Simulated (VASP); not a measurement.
# Sn3C2 (P4/mbm) in VASP: single point with PBE

Aim: the single point of Sn3C2 with PBE.

Everything below comes from runs of VASP 6.6.1. Logs are shortened: lines on timing, memory, paths and dates and some standing lists are left out, and cuts for length are marked.

## (1) The cell of the first run

The structure is tetragonal, space group P4/mbm (No. 127). The conventional cell has a = 7.822 Å, b = 7.822 Å, c = 2.967 Å, α = 90.00°, β = 90.00°, γ = 90.00°. Within 3.4 Å of Sn (site symmetry m2m) lie 6 C at 2.47 to 2.93 Å and 5 Sn at 2.97 to 3.30 Å. Within 3.9 Å of Sn (site symmetry 4/m) lie 6 Sn at 2.97 to 2.98 Å and 8 C at 3.25 Å. Within 3.3 Å of C (site symmetry m2m) lie 10 Sn at 2.47 to 3.25 Å and 2 C at 2.97 Å.

The cell was generated, and may not be a known phase.

## (2) Single point, PBE

INCAR reads:

```
ALGO = Normal ; EDIFF = 1E-6
ENCUT = 600 ; GGA = PE
GGA_COMPAT = False ; ISIF = 2
ISMEAR = 0 ; LASPH = True
LCHARG = True ; LELF = True
LREAL = False ; LVHAR = True
LWAVE = False ; NBANDS = 61
NELM = 120 ; PREC = Accurate
SIGMA = 0.2
```

KPOINTS reads:

```
k-points
0
Gamma
  2 2 4
```

POSCAR reads:

```
Sn3C2
1.0
    7.8218238814      0.0000000000      0.0000000000
    0.0000000000      7.8218238814      0.0000000000
    0.0000000000      0.0000000000      2.9674193145
Sn C
6 4
Direct
    0.6492864341      0.1492864341      0.5000000000
    0.3507135659      0.8507135659      0.5000000000
    0.1492864341      0.3507135659      0.5000000000
    0.5000000000      0.5000000000      0.5000000000
    0.8507135659      0.6492864341      0.5000000000
    0.0000000000      0.0000000000      0.5000000000
    0.1725130964      0.6725130964      0.0000000000
    0.6725130964      0.8274869036      0.0000000000
    0.3274869036      0.1725130964      0.0000000000
    0.8274869036      0.3274869036      0.0000000000
```

Potentials or basis: VASP PAW PBE potentials, release 64 (Sn_d, C).

Run with:

```console
cat potpaw_PBE.64/Sn_d/POTCAR potpaw_PBE.64/C/POTCAR > POTCAR
mpirun -np 1 vasp_std > vasp.out
```

OUTCAR:

```text
EDIFF = 1E-6
   ENCUT = 600
   GGA = PE
   ISIF = 2
   ISMEAR = 0
   LASPH = True
   LREAL = False
   NELM = 120
   PREC = Accurate

 ion  position               nearest neighbor table
   1  0.649  0.149  0.500-  10 2.47  10 2.47   4 2.98   6 2.98   2 3.30
   2  0.351  0.851  0.500-   7 2.47   7 2.47   4 2.98   6 2.98   1 3.30
   3  0.149  0.351  0.500-   9 2.47   9 2.47   4 2.98   6 2.98   5 3.30
   4  0.500  0.500  0.500-   1 2.98   2 2.98   3 2.98   5 2.98
   5  0.851  0.649  0.500-   8 2.47   8 2.47   4 2.98   6 2.98   3 3.30
   6  0.000  0.000  0.500-   1 2.98   2 2.98   3 2.98   5 2.98
   7  0.173  0.673  0.000-   2 2.47   2 2.47
   8  0.673  0.827  0.000-   5 2.47   5 2.47
   9  0.327  0.173  0.000-   3 2.47   3 2.47
  10  0.827  0.327  0.000-   1 2.47   1 2.47

  LATTYP: Found a simple tetragonal cell.
 ALAT       =     7.8218238814
 C/A-ratio  =     0.3793769023

  Lattice vectors:

 A1 = (   7.8218238814,   0.0000000000,   0.0000000000)
 A2 = (   0.0000000000,   7.8218238814,   0.0000000000)
 A3 = (   0.0000000000,   0.0000000000,   2.9674193145)

Analysis of symmetry for initial positions (statically):
=====================================================================
 Subroutine PRICEL returns:
 Original cell was already a primitive cell.

 Routine SETGRP: Setting up the symmetry group for a
 simple tetragonal supercell.

 Subroutine GETGRP returns: Found 16 space group operations
 (whereof  8 operations were pure point group operations)
 out of a pool of 16 trial point group operations.

The static configuration has the point symmetry C_4h.
 The point group associated with its full space group is D_4h.

Analysis of symmetry for dynamics (positions and initial velocities):
=====================================================================
 Subroutine PRICEL returns:
 Original cell was already a primitive cell.

 Routine SETGRP: Setting up the symmetry group for a
 simple tetragonal supercell.

 Subroutine GETGRP returns: Found 16 space group operations
 (whereof  8 operations were pure point group operations)
 out of a pool of 16 trial point group operations.

The dynamic configuration has the point symmetry C_4h.
 The point group associated with its full space group is D_4h.

 Subroutine INISYM returns: Found 16 space group operations
 (whereof  8 operations are pure point group operations),
 and found     1 'primitive' translations

----------------------------------------------------------------------------------------

                                     Primitive cell

  volume of cell :     181.5495

  direct lattice vectors                    reciprocal lattice vectors
     7.821823881  0.000000000  0.000000000     0.127847420  0.000000000  0.000000000
     0.000000000  7.821823881  0.000000000     0.000000000  0.127847420  0.000000000
     0.000000000  0.000000000  2.967419314     0.000000000  0.000000000  0.336993156

  length of vectors
     7.821823881  7.821823881  2.967419314     0.127847420  0.127847420  0.336993156

  position of ions in fractional coordinates (direct lattice)
     0.649286434  0.149286434  0.500000000
     0.350713566  0.850713566  0.500000000
     0.149286434  0.350713566  0.500000000
     0.500000000  0.500000000  0.500000000
     0.850713566  0.649286434  0.500000000
     0.000000000  0.000000000  0.500000000
     0.172513096  0.672513096  0.000000000
     0.672513096  0.827486904  0.000000000
     0.327486904  0.172513096  0.000000000
     0.827486904  0.327486904  0.000000000

  ion indices of the primitive-cell ions
   primitive index   ion index
                 1           1
                 2           2
                 3           3
                 4           4
                 5           5
                 6           6
                 7           7
                 8           8
                 9           9
                10          10

----------------------------------------------------------------------------------------

 KPOINTS: k-points

Automatic generation of k-mesh.
 Grid dimensions read from file:
 generate k-points for:    2    2    4

 Generating k-lattice:

  Cartesian coordinates                     Fractional coordinates (reciprocal lattice)
     0.063923710  0.000000000  0.000000000     0.500000000  0.000000000  0.000000000
     0.000000000  0.063923710  0.000000000     0.000000000  0.500000000  0.000000000
     0.000000000  0.000000000  0.084248289     0.000000000  0.000000000  0.250000000

  Length of vectors
     0.063923710  0.063923710  0.084248289

  Shift w.r.t. Gamma in fractional coordinates (k-lattice)
     0.000000000  0.000000000  0.000000000

 Subroutine IBZKPT returns following result:
 ===========================================

 Found      9 irreducible k-points:

 Following reciprocal coordinates:
            Coordinates               Weight
  0.000000  0.000000  0.000000      1.000000
  0.500000  0.000000  0.000000      2.000000
  0.500000  0.500000  0.000000      1.000000
  0.000000  0.000000  0.250000      2.000000
  0.500000  0.000000  0.250000      4.000000
  0.500000  0.500000  0.250000      2.000000
  0.000000  0.000000  0.500000      1.000000
  0.500000  0.000000  0.500000      2.000000
  0.500000  0.500000  0.500000      1.000000
   k-points           NKPTS =      9   k-points in BZ     NKDIM =      9   number of bands    NBANDS=     61
   number of dos      NEDOS =    301   number of ions     NIONS =     10
   total plane-waves  NPLWV =  98304
   dimension x,y,z NGX =    64 NGY =   64 NGZ =   24
   dimension x,y,z NGXF=   128 NGYF=  128 NGZF=   48
   ions per type =               6   4
   NGX,Y,Z   is equivalent  to a cutoff of  13.60, 13.60, 13.45 a.u.
   NGXF,Y,Z  is equivalent  to a cutoff of  27.21, 27.21, 26.89 a.u.
 SYSTEM =  unknown system
   PREC   = accura    normal or accurate (medium, high low for compatibility)
   ISTART =      0    job   : 0-new  1-cont  2-samecut
   ICHARG =      2    charge: 1-file 2-atom 10-const
   ISPIN  =      1    spin polarized calculation?
   LNONCOLLINEAR =      F non collinear calculations
   LSORBIT =      F    spin-orbit coupling
   LASPH  =      T    aspherical Exc in radial PAW
   ENCUT  =  600.0 eV  44.10 Ry    6.64 a.u.  15.62 15.62  5.93*2*pi/ulx,y,z
   NELM   =    120;   NELMIN=  2; NELMDL= -5     # of ELM steps
   EDIFF  = 0.1E-05   stopping-criterion for ELM
   LREAL  =      F    real-space projection
   EDIFFG = 0.1E-04   stopping-criterion for IOM
   NSW    =      0    number of steps for IOM
   IBRION =     -1    ionic relax: 0-MD 1-quasi-New 2-CG
   NFREE  =      0    steps in history (QN), initial steepest desc. (CG)
   ISIF   =      2    stress and relaxation
   ISYM   =      2    0-nonsym 1-usesym 2-fastsym
   POTIM  = 0.5000    time-step for ionic-motion
   TEBEG  =    0.0;   TEEND  =   0.0 temperature during run
   PSTRESS=    0.0 pullay stress
   NELECT =     100.0000    total number of electrons
   NUPDOWN=      -1.0000    fix difference up-down
   EMIN   =  10.00;   EMAX   =-10.00  energy-range for DOS
   EFERMI =   0.00;   METHOD = LEGACY
   ISMEAR =     0;   SIGMA  =   0.20  broadening in eV -4-tet -1-fermi 0-gaus
   EFERMI_NEDOS =   21; number of points for ismear=-14 and -15
   IALGO  =     38    algorithm
   IMIX   =      4    mixing-type and parameters
     AMIX     =   0.40;   BMIX     =  1.00
     AMIX_MAG =   1.60;   BMIX_MAG =  1.00
  volume/ion in A,a.u.               =      18.15       122.52
  Fermi-wavevector in a.u.,A,eV,Ry     =   1.341971  2.535958 24.502548  1.800886
  Thomas-Fermi vector in A             =   2.470162
   LORBIT       =      0    0 simple, 1 ext, 2 COOP (PROOUT), +10 PAW based schemes
   GGA     = PE    functional components
   LHFCALC =     F    Hartree Fock is set to
   AEXX    =    0.0000 exact exchange contribution
   IVDW    =     0    specifies the selected vdW correction
   LEPSILON=     F    determine dielectric tensor
   LRPA    =     F    only Hartree local field effects (RPA)
 non-spin polarized calculation
 Gauss-broadening in eV      SIGMA  =   0.20
  energy-cutoff  :      600.00
  volume of cell :      181.55
 maximum number of plane-waves:      6096
 NGX is ok and might be reduce to    64

 number of electron     100.0000000 magnetization

 number of electron      99.9999964 magnetization

 Free energy of the ion-electron system (eV)
  ---------------------------------------------------
  ext. energy  EPLUGINS =         0.00000000
  ---------------------------------------------------
  free energy    TOTEN  =       -42.02188012 eV

  energy without entropy =      -41.89823501  energy(sigma->0) =      -41.96005757

 E-fermi :   8.5339     XC(G=0): -11.0133

 val. band max:        8.5004741227   @ k =   0.0000   0.0000   0.2500
 cond. band min:       8.6092858220   @ k =   0.5000   0.5000   0.5000
 fundamental gap:      0.1088116993
 Fermi energy:         8.5339317626

 k-point     1 :       0.0000    0.0000    0.0000
  band No.  band energies     occupation
      1     -13.7579      2.00000
      2     -13.7367      2.00000
      3     -13.6738      2.00000
      4     -13.6098      2.00000
      5     -13.5041      2.00000
      6     -13.4953      2.00000
[... 53 lines left out ...]
     60      14.5783      0.00000
     61      15.3568      0.00000

 k-point     2 :       0.5000    0.0000    0.0000
  band No.  band energies     occupation
      1     -13.7477      2.00000
      2     -13.7477      2.00000
      3     -13.6413      2.00000
      4     -13.6413      2.00000
      5     -13.5096      2.00000
      6     -13.5096      2.00000
[... 437 lines left out ...]
     60      10.0353      0.00000
     61      12.0417      0.00000

 k-point     9 :       0.5000    0.5000    0.5000
  band No.  band energies     occupation
      1     -13.6010      2.00000
      2     -13.6010      2.00000
      3     -13.5681      2.00000
      4     -13.5681      2.00000
      5     -13.5517      2.00000
      6     -13.5517      2.00000
[... 53 lines left out ...]
     60      10.8275      0.00000
     61      11.2864      0.00000

------------------------ aborting loop because EDIFF is reached ----------------------------------------

  FORCE on cell =-STRESS in cart. coord.  units (eV):
  Direction    XX          YY          ZZ          XY          YZ          ZX
  --------------------------------------------------------------------------------------
  -------------------------------------------------------------------------------------
  Total        0.2315189      0.2315189     -0.7049480      0.0000000      0.0000000      0.0000000
  in kB        2.0431588      2.0431588     -6.2211791      0.0000000      0.0000000      0.0000000
  external PRESSURE =      -0.7116205 kB  Pullay stress =       0.0000000 kB

 VOLUME and BASIS-vectors are now :
 -----------------------------------------------------------------------------
  energy-cutoff  :      600.00
  volume of cell :      181.55
      direct lattice vectors                 reciprocal lattice vectors
     7.821823881  0.000000000  0.000000000     0.127847420  0.000000000  0.000000000
     0.000000000  7.821823881  0.000000000     0.000000000  0.127847420  0.000000000
     0.000000000  0.000000000  2.967419314     0.000000000  0.000000000  0.336993156

 POSITION                                       TOTAL-FORCE (eV/Angst)
 -----------------------------------------------------------------------------------
      5.07860      1.16769      1.48371        -0.082077     -0.082077     -0.000000
      2.74322      6.65413      1.48371         0.082077      0.082077     -0.000000
      1.16769      2.74322      1.48371        -0.082077      0.082077     -0.000000
      3.91091      3.91091      1.48371         0.000000      0.000000     -0.000000
      6.65413      5.07860      1.48371         0.082077     -0.082077      0.000000
      0.00000      0.00000      1.48371         0.000000      0.000000     -0.000000
      1.34937      5.26028      0.00000        -0.054893     -0.054893     -0.000000
      5.26028      6.47246      0.00000        -0.054893      0.054893     -0.000000
      2.56154      1.34937      0.00000         0.054893     -0.054893      0.000000
      6.47246      2.56154      0.00000         0.054893      0.054893      0.000000
 -----------------------------------------------------------------------------------
    total drift:                                0.000000     -0.000000      0.000000

  FREE ENERGIE OF THE ION-ELECTRON SYSTEM (eV)
  ---------------------------------------------------
  free  energy   TOTEN  =       -42.0218801223 eV

  energy  without entropy=      -41.8982350146  energy(sigma->0) =      -41.96005757
```

Run time: 3.9 min. Hardware: 1 thread of Intel Xeon 8481C, shared host; peak memory 0.34 GiB.

Results:

```yaml
Free_energy: -42.0219 eV
Pressure: -0.1 GPa
Largest_force: 0.116 eV/Å
Band_gap_on_the_k_mesh: zero (bands 50 and 51 overlap by 2.37 eV)
```

Forces in eV/Å, atoms in the order of the input:
```
Sn  -0.082 -0.082  0.000
Sn   0.082  0.082  0.000
Sn  -0.082  0.082  0.000
Sn   0.000  0.000  0.000
Sn   0.082 -0.082  0.000
Sn   0.000  0.000  0.000
C   -0.055 -0.055  0.000
C   -0.055  0.055  0.000
C    0.055 -0.055  0.000
C    0.055  0.055  0.000
```

Stress tensor (GPa, compression positive):
```
 0.20  0.00  0.00
 0.00  0.20  0.00
 0.00  0.00 -0.62
```

Caveat: the k points lie up to 0.53 Å⁻¹ apart, too coarse for converged energies and pressures of a metal; spin-orbit coupling is left out, which moves the levels of the heavy elements.

The gap in the log of VASP goes by the Fermi energy; the results here count the filled bands.